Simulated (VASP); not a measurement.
AlN: single point with PBE+D3(BJ)

System: AlN, a slab with vacuum.

```
Al N
1.0
     3.12109    0.00000    0.00000
    -1.56054    2.70294    0.00000
     0.00000    0.00000   17.50000
Al N
2 2
Cartesian
  0.0000 1.8020 4.5000
  -0.5202 3.6039 6.8671
  1.5605 0.9010 4.4177
  -2.0807 4.5049 6.9492
```

This cell differs from its parent crystal: layers slid over each other, then relaxed in part.

| Property | Result |
| --- | --- |
| Program | VASP 6.6.1 |
| Task | single point |
| Functional | PBE |
| Dispersion | D3(BJ) |
| Potentials or basis | VASP PAW PBE potentials, release 64 (Al, N) |
| Cutoff | 520 eV |
| k mesh | 9 × 9 × 1 |
| Occupations | gaussian, width 0.05 eV |
| Spin | no spin polarisation |

* Largest force: 0.760 eV/Å
* Band gap on the k mesh: 3.01 eV (least direct gap 3.83 eV)
* Dispersion energy per atom: -0.163 eV

Forces on the atoms (eV/Å):
```
Al  -0.572  0.189 -0.001
Al   0.572 -0.189 -0.001
N   -0.742 -0.161  0.001
N    0.742  0.161  0.001
```

Levels at points of the mesh, in eV from the valence-band top:
```tsv
k point	band 6	band 7	band 8	band 9	band 10	band 11
(0.00, 0.00, 0.00)	-1.19	-1.08	-0.82	3.01	4.60	5.21
```

Wall time 79 s on 1 thread of Intel Xeon 8481C, with other jobs on the host, peak memory 0.31 GiB.

Caveat: the cell differs from its parent crystal (layers slid over each other, then relaxed in part).
